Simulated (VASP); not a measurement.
# C (Fd-3m) in VASP: further runs, part 2 of 3

VASP 6.6.1. The steps go on from the part before.

## (3) Electric field gradients, PBE (6.04 Å³/atom)

This run uses another cell than the first one, of 6.04 Å³/atom.

Input file INCAR:

```
  PREC = Accurate
  ENCUT = 520
  EDIFF = 1E-8
  ISMEAR = -1
  SIGMA = 0.05
  LREAL = F
  LASPH = T
  NELM = 120
  ALGO = Normal
  ISIF = 2
  LWAVE = F
  LCHARG = F
  GGA = PE
  LEFG = T
  NBANDS = 11
  GGA_COMPAT = F
```

Input file KPOINTS:

```
Automatic mesh
0
Gamma
  13 13 13
```

Input file POSCAR:

```
C
1.0
    0.0000000000      1.8208330871      1.8208330871
    1.8208330871      0.0000000000      1.8208330871
    1.8208330871      1.8208330871      0.0000000000
C
2
Direct
    0.0000000000      0.0000000000      0.0000000000
    0.2500000000      0.2500000000      0.2500000000
```

Potentials or basis: VASP PAW PBE potentials, release 64 (C).

The run is started by

```sh
> cat potpaw_PBE.64/C/POTCAR > POTCAR
> mpirun -np 1 vasp_std > vasp.out
```

OUTCAR:

```text
PREC = Accurate
   ENCUT = 520
   EDIFF = 1E-8
   ISMEAR = -1
   LREAL = F
   LASPH = T
   NELM = 120
   ISIF = 2
   GGA = PE

 ion  position               nearest neighbor table
   1  0.000  0.000  0.000-   2 1.58   2 1.58   2 1.58   2 1.58
   2  0.250  0.250  0.250-   1 1.58   1 1.58   1 1.58   1 1.58

  LATTYP: Found a face centered cubic cell.
 ALAT       =     3.6416661742

  Lattice vectors:

 A1 = (   0.0000000000,   1.8208330871,   1.8208330871)
 A2 = (   1.8208330871,   0.0000000000,   1.8208330871)
 A3 = (   1.8208330871,   1.8208330871,   0.0000000000)

Analysis of symmetry for initial positions (statically):
=====================================================================
 Subroutine PRICEL returns:
 Original cell was already a primitive cell.

 Routine SETGRP: Setting up the symmetry group for a
 face centered cubic supercell.

 Subroutine GETGRP returns: Found 48 space group operations
 (whereof 24 operations were pure point group operations)
 out of a pool of 48 trial point group operations.

The static configuration has the point symmetry T_d .
 The point group associated with its full space group is O_h .

Analysis of symmetry for dynamics (positions and initial velocities):
=====================================================================
 Subroutine PRICEL returns:
 Original cell was already a primitive cell.

 Routine SETGRP: Setting up the symmetry group for a
 face centered cubic supercell.

 Subroutine GETGRP returns: Found 48 space group operations
 (whereof 24 operations were pure point group operations)
 out of a pool of 48 trial point group operations.

[... 481 lines left out ...]
      3       4.6132      2.00000
      4       5.1777      2.00000
      5      15.6782      0.00000
      6      18.9713      0.00000
      7      19.0084      0.00000
      8      22.1799      0.00000
      9      28.7125      0.00000
     10      31.0384      0.00000
     11      35.0444      0.00000

 [... further k-points ...]

------------------------ aborting loop because EDIFF is reached ----------------------------------------

  FORCE on cell =-STRESS in cart. coord.  units (eV):
  Direction    XX          YY          ZZ          XY          YZ          ZX
  --------------------------------------------------------------------------------------
  -------------------------------------------------------------------------------------
  Total       -1.6722566     -1.6722566     -1.6722566     -0.0000000      0.0000000      0.0000000
  in kB     -221.9080762   -221.9080762   -221.9080762     -0.0000000      0.0000000      0.0000000
  external PRESSURE =    -221.9080762 kB  Pullay stress =       0.0000000 kB

 VOLUME and BASIS-vectors are now :
 -----------------------------------------------------------------------------
  energy-cutoff  :      520.00
  volume of cell :       12.07
      direct lattice vectors                 reciprocal lattice vectors
     0.000000000  1.820833087  1.820833087    -0.274599579  0.274599579  0.274599579
     1.820833087  0.000000000  1.820833087     0.274599579 -0.274599579  0.274599579
     1.820833087  1.820833087  0.000000000     0.274599579  0.274599579 -0.274599579

 POSITION                                       TOTAL-FORCE (eV/Angst)
 -----------------------------------------------------------------------------------
      0.00000      0.00000      0.00000         0.000000      0.000000      0.000000
      0.91042      0.91042      0.91042        -0.000000     -0.000000     -0.000000
 -----------------------------------------------------------------------------------
    total drift:                                0.000000      0.000000      0.000000

  FREE ENERGIE OF THE ION-ELECTRON SYSTEM (eV)
  ---------------------------------------------------
  free  energy   TOTEN  =       -18.1385153121 eV

  energy  without entropy=      -18.1385153121  energy(sigma->0) =      -18.13851531

 Electric field gradients (V/A^2)
---------------------------------------------------------------------
 ion       V_xx      V_yy      V_zz      V_xy      V_xz      V_yz
---------------------------------------------------------------------
   1       0.000    -0.000    -0.000     0.000     0.000     0.000
   2       0.000    -0.000    -0.000     0.000     0.000     0.000
---------------------------------------------------------------------

 Electric field gradients after diagonalization (V/A^2)
 (convention: |V_zz| > |V_xx| > |V_yy|)
----------------------------------------------------------------------
 ion       V_xx      V_yy      V_zz     asymmetry (V_yy - V_xx)/ V_zz
----------------------------------------------------------------------
   1      -0.000    -0.000     0.000       0.000
   2      -0.000    -0.000     0.000       0.000
----------------------------------------------------------------------

           NMR quadrupolar parameters

 Cq : quadrupolar parameter    Cq=e*Q*V_zz/h
 eta: asymmetry parameters     (V_yy - V_xx)/ V_zz
 Q  : nuclear electric quadrupole moment in mb (millibarn)
----------------------------------------------------------------------
 ion       Cq(MHz)       eta       Q (mb)
----------------------------------------------------------------------
   1       0.000       0.000       1.000
   2       0.000       0.000       1.000
----------------------------------------------------------------------
```

OSZICAR:

```text
N       E                     dE             d eps       ncg     rms          rms(c)
DAV:   1     0.380785421375E+00    0.38079E+00   -0.47283E+03  1872   0.712E+02
DAV:   2    -0.182562819172E+02   -0.18637E+02   -0.18021E+02  2427   0.120E+02
DAV:   3    -0.186619435530E+02   -0.40566E+00   -0.40429E+00  2168   0.138E+01
DAV:   4    -0.186627776562E+02   -0.83410E-03   -0.83409E-03  1982   0.750E-01
DAV:   5    -0.186627787112E+02   -0.10550E-05   -0.10550E-05  2142   0.257E-02    0.512E+00
DAV:   6    -0.182693356247E+02    0.39344E+00   -0.20585E-01  1911   0.315E+00    0.306E+00
DAV:   7    -0.181367909924E+02    0.13254E+00   -0.25766E-01  1986   0.357E+00    0.661E-01
DAV:   8    -0.181384485806E+02   -0.16576E-02   -0.75050E-03  1923   0.635E-01    0.417E-02
DAV:   9    -0.181384950323E+02   -0.46452E-04   -0.63221E-05  2243   0.637E-02    0.234E-02
DAV:  10    -0.181385153166E+02   -0.20284E-04   -0.16413E-05  1956   0.348E-02    0.517E-03
DAV:  11    -0.181385153617E+02   -0.45046E-07   -0.26034E-07  2256   0.449E-03    0.595E-04
DAV:  12    -0.181385153159E+02    0.45779E-07   -0.21995E-08  2013   0.143E-03    0.336E-04
DAV:  13    -0.181385153121E+02    0.38232E-08   -0.11288E-09  1071   0.267E-04
   1 F= -.18138515E+02 E0= -.18138515E+02  d E =-.250489E-11
```

Run time: 7.3 s. Hardware: 1 thread of Intel Xeon 8481C, shared host; peak memory 0.12 GiB.

What came out:

```
Free energy                             : -18.1385 eV
Pressure                                : -22.2 GPa
Band gap on the k mesh                  : 4.01 eV (least direct gap 5.42 eV)
Largest electric field gradient by atom : under 0.05 V/Å² on every atom
```

Levels at points of the mesh, in eV from the valence-band top:
| k point | band 1 | band 2 | band 3 | band 4 | band 5 | band 6 | band 7 | band 8 | band 9 |
| --- | --- | --- | --- | --- | --- | --- | --- | --- | --- |
| (0.00, 0.00, 0.00) | -20.66 | 0.00 | 0.00 | 0.00 | 5.42 | 5.42 | 5.42 | 11.93 | 18.52 |

Caveat: the cell stands under tension; an odd mesh through Γ misses points on the zone boundary, where band edges can lie.

## (4) Electric field gradients, PBE (5.36 Å³/atom)

This run uses another cell than the first one, of 5.36 Å³/atom.

Input file INCAR:

```
ALGO = Normal
EDIFF = 1E-8
ENCUT = 520
GGA = PE
GGA_COMPAT = F
ISIF = 2
ISMEAR = -1
LASPH = T
LCHARG = F
LEFG = T
LREAL = F
LWAVE = F
NBANDS = 11
NELM = 120
PREC = Accurate
SIGMA = 0.05
```

Input file KPOINTS:

```
k-points
0
Gamma
  13 13 13
```

Input file POSCAR:

```
C
1.0
    0.0000000000      1.7496631617      1.7496631617
    1.7496631617      0.0000000000      1.7496631617
    1.7496631617      1.7496631617      0.0000000000
C
2
Direct
    0.0000000000      0.0000000000      0.0000000000
    0.2500000000      0.2500000000      0.2500000000
```

Potentials or basis: VASP PAW PBE potentials, release 64 (C).

The run is started by

```sh
> cat potpaw_PBE.64/C/POTCAR > POTCAR
> mpirun -np 1 vasp_std > vasp.out
```

OUTCAR:

```text
EDIFF = 1E-8
   ENCUT = 520
   GGA = PE
   ISIF = 2
   ISMEAR = -1
   LASPH = T
   LREAL = F
   NELM = 120
   PREC = Accurate

 ion  position               nearest neighbor table
   1  0.000  0.000  0.000-   2 1.52   2 1.52   2 1.52   2 1.52
   2  0.250  0.250  0.250-   1 1.52   1 1.52   1 1.52   1 1.52

  LATTYP: Found a face centered cubic cell.
 ALAT       =     3.4993263234

  Lattice vectors:

 A1 = (   0.0000000000,   1.7496631617,   1.7496631617)
 A2 = (   1.7496631617,   0.0000000000,   1.7496631617)
 A3 = (   1.7496631617,   1.7496631617,   0.0000000000)

Analysis of symmetry for initial positions (statically):
=====================================================================
 Subroutine PRICEL returns:
 Original cell was already a primitive cell.

 Routine SETGRP: Setting up the symmetry group for a
 face centered cubic supercell.

 Subroutine GETGRP returns: Found 48 space group operations
 (whereof 24 operations were pure point group operations)
 out of a pool of 48 trial point group operations.

The static configuration has the point symmetry T_d .
 The point group associated with its full space group is O_h .

Analysis of symmetry for dynamics (positions and initial velocities):
=====================================================================
 Subroutine PRICEL returns:
 Original cell was already a primitive cell.

 Routine SETGRP: Setting up the symmetry group for a
 face centered cubic supercell.

 Subroutine GETGRP returns: Found 48 space group operations
 (whereof 24 operations were pure point group operations)
 out of a pool of 48 trial point group operations.

[... 480 lines left out ...]
      2      -1.1382      2.00000
      3       5.9574      2.00000
      4       6.4513      2.00000
      5      17.8778      0.00000
      6      21.5569      0.00000
      7      22.2000      0.00000
      8      25.0514      0.00000
      9      31.8964      0.00000
     10      34.9466      0.00000
     11      38.4906      0.00000

 [... further k-points ...]

------------------------ aborting loop because EDIFF is reached ----------------------------------------

  FORCE on cell =-STRESS in cart. coord.  units (eV):
  Direction    XX          YY          ZZ          XY          YZ          ZX
  --------------------------------------------------------------------------------------
  -------------------------------------------------------------------------------------
  Total        2.0487965      2.0487965      2.0487965     -0.0000000     -0.0000000     -0.0000000
  in kB      306.4192701    306.4192701    306.4192701     -0.0000000     -0.0000000     -0.0000000
  external PRESSURE =     306.4192701 kB  Pullay stress =       0.0000000 kB

 VOLUME and BASIS-vectors are now :
 -----------------------------------------------------------------------------
  energy-cutoff  :      520.00
  volume of cell :       10.71
      direct lattice vectors                 reciprocal lattice vectors
     0.000000000  1.749663162  1.749663162    -0.285769290  0.285769290  0.285769290
     1.749663162  0.000000000  1.749663162     0.285769290 -0.285769290  0.285769290
     1.749663162  1.749663162  0.000000000     0.285769290  0.285769290 -0.285769290

 POSITION                                       TOTAL-FORCE (eV/Angst)
 -----------------------------------------------------------------------------------
      0.00000      0.00000      0.00000         0.000000      0.000000      0.000000
      0.87483      0.87483      0.87483        -0.000000     -0.000000     -0.000000
 -----------------------------------------------------------------------------------
    total drift:                               -0.000000     -0.000000     -0.000000

  FREE ENERGIE OF THE ION-ELECTRON SYSTEM (eV)
  ---------------------------------------------------
  free  energy   TOTEN  =       -18.1215320738 eV

  energy  without entropy=      -18.1215320737  energy(sigma->0) =      -18.12153207

 Electric field gradients (V/A^2)
---------------------------------------------------------------------
 ion       V_xx      V_yy      V_zz      V_xy      V_xz      V_yz
---------------------------------------------------------------------
   1      -0.000     0.000     0.000     0.000     0.000     0.000
   2      -0.000     0.000    -0.000     0.000     0.000     0.000
---------------------------------------------------------------------

 Electric field gradients after diagonalization (V/A^2)
 (convention: |V_zz| > |V_xx| > |V_yy|)
----------------------------------------------------------------------
 ion       V_xx      V_yy      V_zz     asymmetry (V_yy - V_xx)/ V_zz
----------------------------------------------------------------------
   1      -0.000    -0.000     0.001       0.000
   2      -0.000    -0.000     0.001       0.000
----------------------------------------------------------------------

           NMR quadrupolar parameters

 Cq : quadrupolar parameter    Cq=e*Q*V_zz/h
 eta: asymmetry parameters     (V_yy - V_xx)/ V_zz
 Q  : nuclear electric quadrupole moment in mb (millibarn)
----------------------------------------------------------------------
 ion       Cq(MHz)       eta       Q (mb)
----------------------------------------------------------------------
   1       0.000       0.000       1.000
   2       0.000       0.000       1.000
----------------------------------------------------------------------
```

stdout:

```text
POSCAR found type information on POSCAR C
 POSCAR found :  1 types and       2 ions
 scaLAPACK will be used
 LDA part: xc-table for (Slater+PW92), standard interpolation
 POSCAR, INCAR and KPOINTS ok, starting setup
 FFT: planning ... GRIDC
 FFT: planning ... GRID_SOFT
 FFT: planning ... GRID
 WAVECAR not read
 entering main loop
ion   1

ion   2
```

Run time: 10 s. Hardware: 1 thread of Intel Xeon 8481C, shared host; peak memory 0.12 GiB.

Results:

```
Free energy                             : -18.1215 eV
Pressure                                : 30.6 GPa
Band gap on the k mesh                  : 4.27 eV (least direct gap 5.75 eV)
Largest electric field gradient by atom : under 0.05 V/Å² on every atom
```

Caveat: the cell stands under pressure; an odd mesh through Γ misses points on the zone boundary, where band edges can lie.

(Continued in part 3 of 3.)
